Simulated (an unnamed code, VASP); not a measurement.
**One calculation of Ge, two programs**

File INCAR:

```
  ALGO = Normal
  EDIFF = 1E-7
  EDIFFG = -0.01
  ENCUT = 500
  GGA = PS
  GGA_COMPAT = False
  IBRION = 2
  ISIF = 3
  ISMEAR = -1
  IVDW = 13
  KPAR = 4
  LASPH = True
  LCHARG = False
  LREAL = False
  LWAVE = False
  NELM = 120
  NELMIN = 4
  NSW = 60
  PREC = Accurate
  SIGMA = 0.05
```

Contents of KPOINTS:

```
k-points
0
Gamma
  5 5 4
```

File POSCAR:

```
Ge
1.0
    5.9300000000      0.0000000000      0.0000000000
    0.0000000000      5.9300000000      0.0000000000
    0.0000000000      0.0000000000      6.9800000000
Ge
12
Direct
    0.3750000000      0.1667000000      0.7500000000
    0.3333000000      0.8750000000      0.5000000000
    0.6250000000      0.8333000000      0.2500000000
    0.6667000000      0.1250000000      0.0000000000
    0.8750000000      0.3333000000      0.5000000000
    0.8333000000      0.6250000000      0.7500000000
    0.1250000000      0.6667000000      0.0000000000
    0.1667000000      0.3750000000      0.2500000000
    0.5750000000      0.4250000000      0.2500000000
    0.9250000000      0.9250000000      0.5000000000
    0.4250000000      0.5750000000      0.7500000000
    0.0750000000      0.0750000000      0.0000000000
```

Contents of input.yaml:

```yaml
crystal:
  lattice:
    - [5.93, 0.0, 0.0]
    - [0.0, 5.93, 0.0]
    - [0.0, 0.0, 6.98]
  atoms:
    - { symbol: Ge, position: [0.375, 0.1667, 0.75] }
    - { symbol: Ge, position: [0.3333, 0.875, 0.5] }
    - { symbol: Ge, position: [0.625, 0.8333, 0.25] }
    - { symbol: Ge, position: [0.6667, 0.125, 0.0] }
    - { symbol: Ge, position: [0.875, 0.3333, 0.5] }
    - { symbol: Ge, position: [0.8333, 0.625, 0.75] }
    - { symbol: Ge, position: [0.125, 0.6667, 0.0] }
    - { symbol: Ge, position: [0.1667, 0.375, 0.25] }
    - { symbol: Ge, position: [0.575, 0.425, 0.25] }
    - { symbol: Ge, position: [0.925, 0.925, 0.5] }
    - { symbol: Ge, position: [0.425, 0.575, 0.75] }
    - { symbol: Ge, position: [0.075, 0.075, 0.0] }
hamiltonian:
  xc: pbesol
  pseudopotentials: { kind: paw }
  dispersion: d4
kpoints:
  mp_grid: { grid: [5, 5, 4] }
scf:
  occupations: { method: fermi_dirac, width: 0.05 }
output:
  forces: true
  stress: true
  eigenvalues: true
relax:
  f_tol: 0.01
  max_steps: 40
  cell: { stress_tol: 0.05 }
```

Alike in both runs: task relaxation of cell and atoms; functional PBEsol; dispersion D4; k mesh 5 × 5 × 4; occupations fermi-dirac, width 0.05 eV; no spin polarisation.

```csv
,VASP,unnamed code
version,VASP 6.6.1,unnamed code
potentials or method,"VASP PAW PBE potentials, release 64 (Ge_d)",unnamed-code PAW
plane-wave cutoff (eV),500,420
valence electrons in the cell,168,168
```

VASP gave:

| Property | Result |
| --- | --- |
| gap on the k mesh at the Fermi level, each at its own relaxed structure (eV) | 0.57 |
| relaxed volume (Å³/atom) | 19.84 |
| relaxed length of the cell vector where the two differ most in proportion (Å) | 6.864 |

Estimate the unnamed code's values.

gap on the k mesh at the Fermi level, each at its own relaxed structure (eV): 0.57; relaxed volume (Å³/atom): 19.86; relaxed length of the cell vector where the two differ most in proportion (Å): 6.867.

VASP's potentials were made for PBE, not for PBEsol.

Noted on the unnamed code's run: odd divisions of the mesh miss points on the zone boundary, where band edges often lie, so the gap on the mesh can be too wide; the plane-wave basis is chosen anew once the cell has moved, so the energies of steps on either side of that aren't comparable.

Run times:

- unnamed code: 57 s of wall time on 4 threads of an Arm Neoverse V2, started by `dft run input.yaml --threads 4 --pin off --max-ram 11264MiB --backend cpu --events-out ev --progress --plain --runs-dir out`.

Each time is that of a single run on a shared host, so it is rough. The unnamed code's time covers its whole relaxation, of 5 steps. The unnamed code was a development build.
